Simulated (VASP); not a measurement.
# BiRu (CsCl type) (Pm-3m) in VASP: a series of runs, part 2 of 2

VASP 6.6.1. The steps go on from the part before.

## Step 4: Single point, r2SCAN (16.80 Å³/atom)

This run uses another cell than the first one, of 16.80 Å³/atom.

File POSCAR:

```
BiRu
1.0
    3.2265912806      0.0000000000      0.0000000000
    0.0000000000      3.2265912806      0.0000000000
    0.0000000000      0.0000000000      3.2265912806
Ru Bi
1 1
Direct
    0.0000000000      0.0000000000      0.0000000000
    0.5000000000      0.5000000000      0.5000000000
```

File INCAR.step1:

```
PREC = Accurate
ENCUT = 550
ISMEAR = -1
SIGMA = 0.08
LREAL = F
LASPH = T
NELM = 120
NBANDS = 22
GGA = PE
ALGO = Normal
EDIFF = 1E-5
LWAVE = T
LCHARG = F
GGA_COMPAT = F
```

File INCAR.step2:

```
PREC = Accurate
ENCUT = 550
EDIFF = 1E-6
ISMEAR = -1
SIGMA = 0.08
LREAL = F
LASPH = T
NELM = 120
ALGO = Normal
ISIF = 2
LWAVE = F
LCHARG = F
METAGGA = R2SCAN
LMIXTAU = T
NBANDS = 22
ISTART = 1
GGA_COMPAT = F
```

File KPOINTS:

```
Automatic mesh
0
Gamma
  12 12 12
```

Potentials or basis: VASP PAW PBE potentials, release 64 (Ru_pv, Bi_d).

Started as:

```sh
cat potpaw_PBE.64/Ru_pv/POTCAR potpaw_PBE.64/Bi_d/POTCAR > POTCAR
cp INCAR.step1 INCAR
mpirun -np 1 vasp_std > vasp.out
cp INCAR.step2 INCAR
mpirun -np 1 vasp_std > vasp.out
```

OUTCAR:

```text
PREC = Accurate
   ENCUT = 550
   EDIFF = 1E-6
   ISMEAR = -1
   LREAL = F
   LASPH = T
   NELM = 120
   ISIF = 2
   METAGGA = R2SCAN
   ISTART = 1

 ion  position               nearest neighbor table
   1  0.000  0.000  0.000-   2 2.79   2 2.79   2 2.79   2 2.79   2 2.79   2 2.79   2 2.79   2 2.79

   2  0.500  0.500  0.500-   1 2.79   1 2.79   1 2.79   1 2.79   1 2.79   1 2.79   1 2.79   1 2.79

  LATTYP: Found a simple cubic cell.
 ALAT       =     3.2265912806

  Lattice vectors:

 A1 = (   3.2265912806,   0.0000000000,   0.0000000000)
 A2 = (   0.0000000000,   3.2265912806,   0.0000000000)
 A3 = (   0.0000000000,   0.0000000000,   3.2265912806)

Analysis of symmetry for initial positions (statically):
=====================================================================
 Subroutine PRICEL returns:
 Original cell was already a primitive cell.

 Routine SETGRP: Setting up the symmetry group for a
 simple cubic supercell.

 Subroutine GETGRP returns: Found 48 space group operations
 (whereof 48 operations were pure point group operations)
 out of a pool of 48 trial point group operations.

The static configuration has the point symmetry O_h .

Analysis of symmetry for dynamics (positions and initial velocities):
=====================================================================
 Subroutine PRICEL returns:
 Original cell was already a primitive cell.

 Routine SETGRP: Setting up the symmetry group for a
 simple cubic supercell.

 Subroutine GETGRP returns: Found 48 space group operations
 (whereof 48 operations were pure point group operations)
 out of a pool of 48 trial point group operations.

The dynamic configuration has the point symmetry O_h .

 Subroutine INISYM returns: Found 48 space group operations
 (whereof 48 operations are pure point group operations),
 and found     1 'primitive' translations

----------------------------------------------------------------------------------------

                                     Primitive cell

  volume of cell :      33.5917

  direct lattice vectors                    reciprocal lattice vectors
     3.226591281  0.000000000  0.000000000     0.309924596  0.000000000  0.000000000
     0.000000000  3.226591281  0.000000000     0.000000000  0.309924596  0.000000000
     0.000000000  0.000000000  3.226591281     0.000000000  0.000000000  0.309924596

  length of vectors
     3.226591281  3.226591281  3.226591281     0.309924596  0.309924596  0.309924596

  position of ions in fractional coordinates (direct lattice)
     0.000000000  0.000000000  0.000000000
     0.500000000  0.500000000  0.500000000

  ion indices of the primitive-cell ions
   primitive index   ion index
                 1           1
                 2           2

----------------------------------------------------------------------------------------

 KPOINTS: Automatic mesh

Automatic generation of k-mesh.
 Grid dimensions read from file:
 generate k-points for:   12   12   12

 Generating k-lattice:

  Cartesian coordinates                     Fractional coordinates (reciprocal lattice)
     0.025827050  0.000000000  0.000000000     0.083333333  0.000000000  0.000000000
     0.000000000  0.025827050  0.000000000     0.000000000  0.083333333  0.000000000
     0.000000000  0.000000000  0.025827050     0.000000000  0.000000000  0.083333333

  Length of vectors
     0.025827050  0.025827050  0.025827050

  Shift w.r.t. Gamma in fractional coordinates (k-lattice)
     0.000000000  0.000000000  0.000000000

 Subroutine IBZKPT returns following result:
 ===========================================

 Found     84 irreducible k-points:

 Following reciprocal coordinates:
            Coordinates               Weight
  0.000000  0.000000  0.000000      1.000000
  0.083333  0.000000  0.000000      6.000000
  0.166667  0.000000  0.000000      6.000000
  0.250000  0.000000  0.000000      6.000000
  0.333333  0.000000  0.000000      6.000000
  0.416667  0.000000  0.000000      6.000000
[... 16 lines left out ...]
  0.333333  0.333333  0.000000     12.000000
  0.416667  0.333333  0.000000     24.000000
 [... further k-points ...]
   k-points           NKPTS =     84   k-points in BZ     NKDIM =     84   number of bands    NBANDS=     22
   number of dos      NEDOS =    301   number of ions     NIONS =      2
   total plane-waves  NPLWV =  21952
   dimension x,y,z NGX =    28 NGY =   28 NGZ =   28
   dimension x,y,z NGXF=    56 NGYF=   56 NGZF=   56
   ions per type =               1   1
   NGX,Y,Z   is equivalent  to a cutoff of  14.43, 14.43, 14.43 a.u.
   NGXF,Y,Z  is equivalent  to a cutoff of  28.85, 28.85, 28.85 a.u.
 SYSTEM =  unknown system
   PREC   = accura    normal or accurate (medium, high low for compatibility)
   ISTART =      1    job   : 0-new  1-cont  2-samecut
   ICHARG =      0    charge: 1-file 2-atom 10-const
   ISPIN  =      1    spin polarized calculation?
   LNONCOLLINEAR =      F non collinear calculations
   LSORBIT =      F    spin-orbit coupling
   LASPH  =      T    aspherical Exc in radial PAW
   ENCUT  =  550.0 eV  40.42 Ry    6.36 a.u.   6.17  6.17  6.17*2*pi/ulx,y,z
   NELM   =    120;   NELMIN=  2; NELMDL=  0     # of ELM steps
   EDIFF  = 0.1E-05   stopping-criterion for ELM
   LREAL  =      F    real-space projection
   EDIFFG = 0.1E-04   stopping-criterion for IOM
   NSW    =      0    number of steps for IOM
   IBRION =     -1    ionic relax: 0-MD 1-quasi-New 2-CG
   NFREE  =      0    steps in history (QN), initial steepest desc. (CG)
   ISIF   =      2    stress and relaxation
   ISYM   =      2    0-nonsym 1-usesym 2-fastsym
   POTIM  = 0.5000    time-step for ionic-motion
   TEBEG  =    0.0;   TEEND  =   0.0 temperature during run
   PSTRESS=    0.0 pullay stress
   NELECT =      29.0000    total number of electrons
   NUPDOWN=      -1.0000    fix difference up-down
   EMIN   =  10.00;   EMAX   =-10.00  energy-range for DOS
   EFERMI =   0.00;   METHOD = LEGACY
   ISMEAR =    -1;   SIGMA  =   0.08  broadening in eV -4-tet -1-fermi 0-gaus
   EFERMI_NEDOS =   21; number of points for ismear=-14 and -15
   IALGO  =     38    algorithm
   IMIX   =      4    mixing-type and parameters
     AMIX     =   0.40;   BMIX     =  1.00
     AMIX_MAG =   1.60;   BMIX_MAG =  1.00
  volume/ion in A,a.u.               =      16.80       113.34
  Fermi-wavevector in a.u.,A,eV,Ry     =   1.558823  2.945749 33.061204  2.429930
  Thomas-Fermi vector in A             =   2.662271
   LORBIT       =      0    0 simple, 1 ext, 2 COOP (PROOUT), +10 PAW based schemes
   METAGGA = R2SCAN    functional components
   LHFCALC =     F    Hartree Fock is set to
   AEXX    =    0.0000 exact exchange contribution
   IVDW    =     0    specifies the selected vdW correction
   LEPSILON=     F    determine dielectric tensor
   LRPA    =     F    only Hartree local field effects (RPA)
 non-spin polarized calculation
  energy-cutoff  :      550.00
  volume of cell :       33.59
 maximum number of plane-waves:      1021
 NGX is ok and might be reduce to    28

 number of electron      28.9999997 magnetization

 Free energy of the ion-electron system (eV)
  ---------------------------------------------------
  ext. energy  EPLUGINS =         0.00000000
  ---------------------------------------------------
  free energy    TOTEN  =       -82.42533136 eV

  energy without entropy =      -82.36929294  energy(sigma->0) =      -82.39731215

 E-fermi :  13.8187     XC(G=0): -14.3639

 val. band max:       13.8171258368   @ k =   0.4167   0.4167   0.0833
 cond. band min:      13.8199620729   @ k =   0.4167   0.0833   0.0833
 fundamental gap:      0.0028362361
 Fermi energy:        13.8186502784

 k-point     1 :       0.0000    0.0000    0.0000
  band No.  band energies     occupation
      1     -30.1085      2.00000
      2     -30.1085      2.00000
      3     -30.1085      2.00000
      4     -10.6065      2.00000
      5     -10.6065      2.00000
      6     -10.2349      2.00000
[... 14 lines left out ...]
     21      24.4374      0.00000
     22      27.5038      0.00000
[... 552 lines left out ...]
  band No.  band energies     occupation
      1     -30.2008      2.00000
      2     -30.1789      2.00000
      3     -30.0933      2.00000
      4     -10.4523      2.00000
      5     -10.4468      2.00000
      6     -10.3355      2.00000
[... 14 lines left out ...]
     21      24.3786      0.00000
     22      26.6624      0.00000

 [... further k-points ...]

------------------------ aborting loop because EDIFF is reached ----------------------------------------

  FORCE on cell =-STRESS in cart. coord.  units (eV):
  Direction    XX          YY          ZZ          XY          YZ          ZX
  --------------------------------------------------------------------------------------
  -------------------------------------------------------------------------------------
  Total        5.4741703      5.4741703      5.4741703     -0.0000000     -0.0000000      0.0000000
  in kB      261.0940750    261.0940750    261.0940750     -0.0000000     -0.0000000      0.0000000
  external PRESSURE =     261.0940750 kB  Pullay stress =       0.0000000 kB

 VOLUME and BASIS-vectors are now :
 -----------------------------------------------------------------------------
  energy-cutoff  :      550.00
  volume of cell :       33.59
      direct lattice vectors                 reciprocal lattice vectors
     3.226591281  0.000000000  0.000000000     0.309924596  0.000000000  0.000000000
     0.000000000  3.226591281  0.000000000     0.000000000  0.309924596  0.000000000
     0.000000000  0.000000000  3.226591281     0.000000000  0.000000000  0.309924596

 POSITION                                       TOTAL-FORCE (eV/Angst)
 -----------------------------------------------------------------------------------
      0.00000      0.00000      0.00000         0.000000      0.000000      0.000000
      1.61330      1.61330      1.61330         0.000000      0.000000      0.000000
 -----------------------------------------------------------------------------------
    total drift:                                0.000000      0.000000      0.000000

  FREE ENERGIE OF THE ION-ELECTRON SYSTEM (eV)
  ---------------------------------------------------
  free  energy   TOTEN  =       -82.4253313635 eV

  energy  without entropy=      -82.3692929438  energy(sigma->0) =      -82.39731215
```

OUTCAR.step1:

```text
PREC = Accurate
   ENCUT = 550
   ISMEAR = -1
   LREAL = F
   LASPH = T
   NELM = 120
[... 820 lines left out ...]
 -----------------------------------------------------------------------------------
      0.00000      0.00000      0.00000         0.000000      0.000000      0.000000
      1.61330      1.61330      1.61330         0.000000      0.000000      0.000000
 -----------------------------------------------------------------------------------
    total drift:                                0.000000      0.000000      0.000000

  FREE ENERGIE OF THE ION-ELECTRON SYSTEM (eV)
  ---------------------------------------------------
  free  energy   TOTEN  =       -11.6376508357 eV

  energy  without entropy=      -11.5801284973  energy(sigma->0) =      -11.60888967
```

OSZICAR.step1:

```text
N       E                     dE             d eps       ncg     rms          rms(c)
DAV:   1     0.310877355970E+03    0.31088E+03   -0.16218E+04  3728   0.176E+03
DAV:   2     0.486835378745E+01   -0.30601E+03   -0.29534E+03  3786   0.480E+02
DAV:   3    -0.114232386150E+02   -0.16292E+02   -0.16039E+02  4374   0.114E+02
DAV:   4    -0.118149489127E+02   -0.39171E+00   -0.39112E+00  4458   0.175E+01
DAV:   5    -0.118279474853E+02   -0.12999E-01   -0.12990E-01  4914   0.318E+00    0.955E+00
DAV:   6    -0.116854714658E+02    0.14248E+00   -0.49867E-01  4434   0.628E+00    0.426E+00
DAV:   7    -0.116526648189E+02    0.32807E-01   -0.17693E-01  4792   0.380E+00    0.278E+00
DAV:   8    -0.116384168082E+02    0.14248E-01   -0.56405E-02  4260   0.199E+00    0.246E-01
DAV:   9    -0.116376558055E+02    0.76100E-03   -0.30458E-03  4876   0.741E-01    0.249E-02
DAV:  10    -0.116376508357E+02    0.49698E-05   -0.57647E-05  4704   0.939E-02
   1 F= -.11637651E+02 E0= -.11608890E+02  d E =-.575223E-01
```

Run time: 3 min. Hardware: 1 thread of Intel Xeon 8481C, shared host; peak memory 0.22 GiB.

Results:

```yaml
Free_energy: -82.4253 eV
Pressure: 26.1 GPa
Band_gap_on_the_k_mesh: zero (an odd number of electrons rules out a gap without spin polarisation)
```

Levels at points of the mesh, in eV from the Fermi level:
| k point | band 11 | band 12 | band 13 | band 14 | band 15 | band 16 | band 17 | band 18 |
| --- | --- | --- | --- | --- | --- | --- | --- | --- |
| (0.00, 0.00, 0.00) | -3.92 | -1.14 | -1.14 | -1.14 | 1.15 | 1.15 | 1.15 | 6.07 |
| (0.50, 0.00, 0.00) | -3.80 | -3.48 | -3.48 | -1.28 | 0.15 | 7.47 | 7.47 | 8.06 |
| (0.50, 0.50, 0.00) | -5.43 | -3.62 | -1.99 | -1.99 | -0.07 | 0.35 | 3.26 | 5.28 |
| (0.50, 0.50, 0.50) | -6.87 | -6.87 | 0.01 | 0.01 | 2.93 | 2.93 | 2.93 | 4.27 |

Caveat: the cell stands under pressure; the PAW data sets were made with another functional, which shifts forces and pressure a little; spin-orbit coupling is left out, which moves the levels of the heavy elements.

The gap in the log of VASP goes by the Fermi energy; the results here count the filled bands.